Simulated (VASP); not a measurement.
# Te2Mo in VASP: single point with r2SCAN

Aim: the single point of Te2Mo with r2SCAN.

Program: VASP 6.6.1. These are calculated values, not measurements. Logs are shortened: lines on timing, memory, paths and dates and some standing lists are left out, and cuts for length are marked.

## (1) The cell of the first run

The cell holds a slab with vacuum, 6 atoms: a = 3.562 Å, b = 3.562 Å, c = 24.730 Å, α = 90.00°, β = 90.00°, γ = 120.00°.

## (2) Single point, r2SCAN

POSCAR reads:

```
Te2Mo
1.0
    3.5623879366      0.0000000000      0.0000000000
   -1.7811939683      3.0851184512      0.0000000000
    0.0000000000      0.0000000000     24.7301496301
Te Mo
4 2
Direct
    0.3333333333      0.6666666667      0.0765285846
    0.6666666667      0.3333333333      0.7787587513
    0.6666666667      0.3333333333      0.9234714154
    0.3333333333      0.6666666667      0.2212412487
    0.3333333333      0.6666666667      0.8510711437
    0.6666666667      0.3333333333      0.1489288563
```

INCAR.step1 reads:

```
SYSTEM = Te2Mo
ALGO = Normal
EDIFF = 1E-4
ENCUT = 520
GGA = PE
ISMEAR = 0
LASPH = .TRUE.
LCHARG = .FALSE.
LREAL = .FALSE.
LWAVE = .TRUE.
NBANDS = 35
NELM = 80
PREC = Accurate
SIGMA = 0.02
```

INCAR.step2 reads:

```
SYSTEM = Te2Mo
ALGO = Normal
EDIFF = 1E-6
ENCUT = 520
ISIF = 2
ISMEAR = 0
ISTART = 1
LASPH = .TRUE.
LCHARG = .FALSE.
LMIXTAU = .TRUE.
LREAL = .FALSE.
LWAVE = .FALSE.
METAGGA = R2SCAN
NBANDS = 35
NELM = 80
PREC = Accurate
SIGMA = 0.02
```

KPOINTS reads:

```
k-points
0
G
  12 12 2
  0 0 0
```

Potentials or basis: VASP PAW PBE potentials, release 64 (Te, Mo_sv).

On the command line:

```
$ cat potpaw_PBE.64/Te/POTCAR potpaw_PBE.64/Mo_sv/POTCAR > POTCAR
$ cp INCAR.step1 INCAR
$ mpirun -np 1 vasp_std > vasp.out
$ cp INCAR.step2 INCAR
$ mpirun -np 1 vasp_std > vasp.out
```

OUTCAR:

```text
SYSTEM = Te2Mo
   EDIFF = 1E-6
   ENCUT = 520
   ISIF = 2
   ISMEAR = 0
   ISTART = 1
   LASPH = .TRUE.
   LREAL = .FALSE.
   METAGGA = R2SCAN
   NELM = 80
   PREC = Accurate

 ion  position               nearest neighbor table
   1  0.333  0.667  0.077-   6 2.73   6 2.73   6 2.73   4 3.58
   2  0.667  0.333  0.779-   5 2.73   5 2.73   5 2.73   3 3.58
   3  0.667  0.333  0.923-   5 2.73   5 2.73   5 2.73   2 3.58
   4  0.333  0.667  0.221-   6 2.73   6 2.73   6 2.73   1 3.58
   5  0.333  0.667  0.851-   2 2.73   2 2.73   2 2.73   3 2.73   3 2.73   3 2.73
   6  0.667  0.333  0.149-   4 2.73   4 2.73   4 2.73   1 2.73   1 2.73   1 2.73

  LATTYP: Found a hexagonal cell.
 ALAT       =     3.5623879366
 C/A-ratio  =     6.9420147581

  Lattice vectors:

 A1 = (   3.5623879366,   0.0000000000,   0.0000000000)
 A2 = (  -1.7811939683,   3.0851184512,   0.0000000000)
 A3 = (   0.0000000000,   0.0000000000,  24.7301496301)

Analysis of symmetry for initial positions (statically):
=====================================================================
 Subroutine PRICEL returns:
 Original cell was already a primitive cell.

 Routine SETGRP: Setting up the symmetry group for a
 hexagonal supercell.

 Subroutine GETGRP returns: Found 12 space group operations
 (whereof 12 operations were pure point group operations)
 out of a pool of 24 trial point group operations.

The static configuration has the point symmetry D_3d.

Analysis of symmetry for dynamics (positions and initial velocities):
=====================================================================
 Subroutine PRICEL returns:
 Original cell was already a primitive cell.

 Routine SETGRP: Setting up the symmetry group for a
 hexagonal supercell.

 Subroutine GETGRP returns: Found 12 space group operations
 (whereof 12 operations were pure point group operations)
 out of a pool of 24 trial point group operations.

The dynamic configuration has the point symmetry D_3d.

 Subroutine INISYM returns: Found 12 space group operations
 (whereof 12 operations are pure point group operations),
 and found     1 'primitive' translations

----------------------------------------------------------------------------------------

                                     Primitive cell

  volume of cell :     271.7940

  direct lattice vectors                    reciprocal lattice vectors
     3.562387937  0.000000000  0.000000000     0.280710585  0.162068332  0.000000000
    -1.781193968  3.085118451  0.000000000     0.000000000  0.324136663  0.000000000
     0.000000000  0.000000000 24.730149630     0.000000000  0.000000000  0.040436472

  length of vectors
     3.562387937  3.562387937 24.730149630     0.324136663  0.324136663  0.040436472

  position of ions in fractional coordinates (direct lattice)
     0.333333333  0.666666667  0.076528585
     0.666666667  0.333333333  0.778758751
     0.666666667  0.333333333  0.923471415
     0.333333333  0.666666667  0.221241249
     0.333333333  0.666666667  0.851071144
     0.666666667  0.333333333  0.148928856

  ion indices of the primitive-cell ions
   primitive index   ion index
                 1           1
                 2           2
                 3           3
                 4           4
                 5           5
                 6           6

----------------------------------------------------------------------------------------

 KPOINTS: k-points

Automatic generation of k-mesh.
 Grid dimensions read from file:
 generate k-points for:   12   12    2

 Generating k-lattice:

  Cartesian coordinates                     Fractional coordinates (reciprocal lattice)
     0.023392549  0.013505694  0.000000000     0.083333333  0.000000000  0.000000000
     0.000000000  0.027011389  0.000000000     0.000000000  0.083333333  0.000000000
     0.000000000  0.000000000  0.020218236     0.000000000  0.000000000  0.500000000

  Length of vectors
     0.027011389  0.027011389  0.020218236

  Shift w.r.t. Gamma in fractional coordinates (k-lattice)
     0.000000000  0.000000000  0.000000000

 Subroutine IBZKPT returns following result:
 ===========================================

 Found     38 irreducible k-points:

 Following reciprocal coordinates:
            Coordinates               Weight
  0.000000  0.000000  0.000000      1.000000
  0.083333  0.000000  0.000000      6.000000
  0.166667  0.000000  0.000000      6.000000
  0.250000  0.000000  0.000000      6.000000
  0.333333  0.000000  0.000000      6.000000
  0.416667 -0.000000  0.000000      6.000000
[... 16 lines left out ...]
  0.250000  0.000000  0.500000      6.000000
  0.333333  0.000000  0.500000      6.000000
 [... further k-points ...]
   k-points           NKPTS =     38   k-points in BZ     NKDIM =     38   number of bands    NBANDS=     35
   number of dos      NEDOS =    301   number of ions     NIONS =      6
   total plane-waves  NPLWV = 150528
   dimension x,y,z NGX =    28 NGY =   28 NGZ =  192
   dimension x,y,z NGXF=    56 NGYF=   56 NGZF=  384
   ions per type =               4   2
   NGX,Y,Z   is equivalent  to a cutoff of  13.07, 13.07, 12.91 a.u.
   NGXF,Y,Z  is equivalent  to a cutoff of  26.13, 26.13, 25.81 a.u.
 SYSTEM =  Te2Mo
   PREC   = accura    normal or accurate (medium, high low for compatibility)
   ISTART =      1    job   : 0-new  1-cont  2-samecut
   ICHARG =      0    charge: 1-file 2-atom 10-const
   ISPIN  =      1    spin polarized calculation?
   LNONCOLLINEAR =      F non collinear calculations
   LSORBIT =      F    spin-orbit coupling
   LASPH  =      T    aspherical Exc in radial PAW
   ENCUT  =  520.0 eV  38.22 Ry    6.18 a.u.   6.62  6.62 45.98*2*pi/ulx,y,z
   NELM   =     80;   NELMIN=  2; NELMDL=  0     # of ELM steps
   EDIFF  = 0.1E-05   stopping-criterion for ELM
   LREAL  =      F    real-space projection
   EDIFFG = 0.1E-04   stopping-criterion for IOM
   NSW    =      0    number of steps for IOM
   IBRION =     -1    ionic relax: 0-MD 1-quasi-New 2-CG
   NFREE  =      0    steps in history (QN), initial steepest desc. (CG)
   ISIF   =      2    stress and relaxation
   ISYM   =      2    0-nonsym 1-usesym 2-fastsym
   POTIM  = 0.5000    time-step for ionic-motion
   TEBEG  =    0.0;   TEEND  =   0.0 temperature during run
   PSTRESS=    0.0 pullay stress
   NELECT =      52.0000    total number of electrons
   NUPDOWN=      -1.0000    fix difference up-down
   EMIN   =  10.00;   EMAX   =-10.00  energy-range for DOS
   EFERMI =   0.00;   METHOD = LEGACY
   ISMEAR =     0;   SIGMA  =   0.02  broadening in eV -4-tet -1-fermi 0-gaus
   EFERMI_NEDOS =   21; number of points for ismear=-14 and -15
   IALGO  =     38    algorithm
   IMIX   =      4    mixing-type and parameters
     AMIX     =   0.40;   BMIX     =  1.00
     AMIX_MAG =   1.60;   BMIX_MAG =  1.00
  volume/ion in A,a.u.               =      45.30       305.69
  Fermi-wavevector in a.u.,A,eV,Ry     =   0.943328  1.782631 12.107383  0.889868
  Thomas-Fermi vector in A             =   2.071024
   LORBIT       =      0    0 simple, 1 ext, 2 COOP (PROOUT), +10 PAW based schemes
   METAGGA = R2SCAN    functional components
   LHFCALC =     F    Hartree Fock is set to
   AEXX    =    0.0000 exact exchange contribution
   IVDW    =     0    specifies the selected vdW correction
   LEPSILON=     F    determine dielectric tensor
   LRPA    =     F    only Hartree local field effects (RPA)
 non-spin polarized calculation
 Gauss-broadening in eV      SIGMA  =   0.02
  energy-cutoff  :      520.00
  volume of cell :      271.79
 maximum number of plane-waves:      7424
 NGX is ok and might be reduce to    28

 number of electron      52.0000000 magnetization

 Free energy of the ion-electron system (eV)
  ---------------------------------------------------
  ext. energy  EPLUGINS =         0.00000000
  ---------------------------------------------------
  free energy    TOTEN  =      -155.60416380 eV

  energy without entropy =     -155.60416380  energy(sigma->0) =     -155.60416380

 E-fermi :   2.1880     XC(G=0):  -6.5264

 val. band max:        2.0965807764   @ k =   0.3333   0.3333   0.0000
 cond. band min:       3.1912856218   @ k =   0.3333   0.3333   0.0000
 fundamental gap:      1.0947048453
 Fermi energy:         2.1880421435

 k-point     1 :       0.0000    0.0000    0.0000
  band No.  band energies     occupation
      1     -60.5672      2.00000
      2     -60.5672      2.00000
      3     -33.9862      2.00000
      4     -33.9862      2.00000
      5     -33.8980      2.00000
      6     -33.8980      2.00000
[... 27 lines left out ...]
     34       5.5757      0.00000
     35       6.8825      0.00000

 k-point     2 :       0.0833    0.0000    0.0000
  band No.  band energies     occupation
      1     -60.5666      2.00000
      2     -60.5666      2.00000
      3     -33.9842      2.00000
      4     -33.9842      2.00000
      5     -33.9064      2.00000
      6     -33.9064      2.00000
[... 27 lines left out ...]
     34       5.3831      0.00000
     35       7.0170      0.00000

 k-point     3 :       0.1667    0.0000    0.0000
  band No.  band energies     occupation
      1     -60.5649      2.00000
      2     -60.5649      2.00000
      3     -33.9790      2.00000
      4     -33.9790      2.00000
      5     -33.9294      2.00000
      6     -33.9294      2.00000
[... 27 lines left out ...]
     34       5.5694      0.00000
     35       7.3412      0.00000
[... 723 lines left out ...]
 k-point    23 :       0.2500    0.0000    0.5000
  band No.  band energies     occupation
      1     -60.5626      2.00000
      2     -60.5626      2.00000
      3     -33.9719      2.00000
      4     -33.9719      2.00000
      5     -33.9606      2.00000
      6     -33.9606      2.00000
[... 27 lines left out ...]
     34       5.7794      0.00000
     35       7.8738      0.00000

 k-point    24 :       0.3333    0.0000    0.5000
  band No.  band energies     occupation
      1     -60.5602      2.00000
      2     -60.5602      2.00000
      3     -33.9916      2.00000
      4     -33.9916      2.00000
      5     -33.9647      2.00000
      6     -33.9647      2.00000
[... 27 lines left out ...]
     34       5.9182      0.00000
     35       7.8302      0.00000

 [... further k-points ...]

------------------------ aborting loop because EDIFF is reached ----------------------------------------

  FORCE on cell =-STRESS in cart. coord.  units (eV):
  Direction    XX          YY          ZZ          XY          YZ          ZX
  --------------------------------------------------------------------------------------
  -------------------------------------------------------------------------------------
  Total        0.0830218      0.0830218      0.1623330      0.0000000     -0.0000000      0.0000000
  in kB        0.4893988      0.4893988      0.9569241      0.0000000     -0.0000000      0.0000000
  external PRESSURE =       0.6452406 kB  Pullay stress =       0.0000000 kB

 VOLUME and BASIS-vectors are now :
 -----------------------------------------------------------------------------
  energy-cutoff  :      520.00
  volume of cell :      271.79
      direct lattice vectors                 reciprocal lattice vectors
     3.562387937  0.000000000  0.000000000     0.280710585  0.162068332  0.000000000
    -1.781193968  3.085118451  0.000000000     0.000000000  0.324136663  0.000000000
     0.000000000  0.000000000 24.730149630     0.000000000  0.000000000  0.040436472

 POSITION                                       TOTAL-FORCE (eV/Angst)
 -----------------------------------------------------------------------------------
     -0.00000      2.05675      1.89256        -0.000000      0.000000     -0.025789
      1.78119      1.02837     19.25882         0.000000      0.000000     -0.025834
      1.78119      1.02837     22.83759         0.000000     -0.000000      0.025789
     -0.00000      2.05675      5.47133        -0.000000     -0.000000      0.025834
     -0.00000      2.05675     21.04712        -0.000000      0.000000     -0.000014
      1.78119      1.02837      3.68303         0.000000     -0.000000      0.000014
 -----------------------------------------------------------------------------------
    total drift:                                0.000000     -0.000000     -0.000000

  FREE ENERGIE OF THE ION-ELECTRON SYSTEM (eV)
  ---------------------------------------------------
  free  energy   TOTEN  =      -155.6041637991 eV

  energy  without entropy=     -155.6041637991  energy(sigma->0) =     -155.60416380
```

Run time: 17 min. Hardware: 1 thread of AMD EPYC 9R45 (Zen 5), shared host; peak memory 0.57 GiB.

What came out:

* Free energy: -155.6042 eV
* Largest force: 0.026 eV/Å
* Band gap on the k mesh: 1.09 eV

Forces on the atoms (eV/Å):
```
Te   0.000  0.000 -0.026
Te   0.000  0.000 -0.026
Te   0.000  0.000  0.026
Te   0.000  0.000  0.026
Mo   0.000  0.000  0.000
Mo   0.000  0.000  0.000
```

Caveat: there is no dipole correction, which matters where the two faces differ; the PAW data sets were made with another functional, which shifts forces and pressure a little; spin-orbit coupling is left out, which moves the levels of the heavy elements.
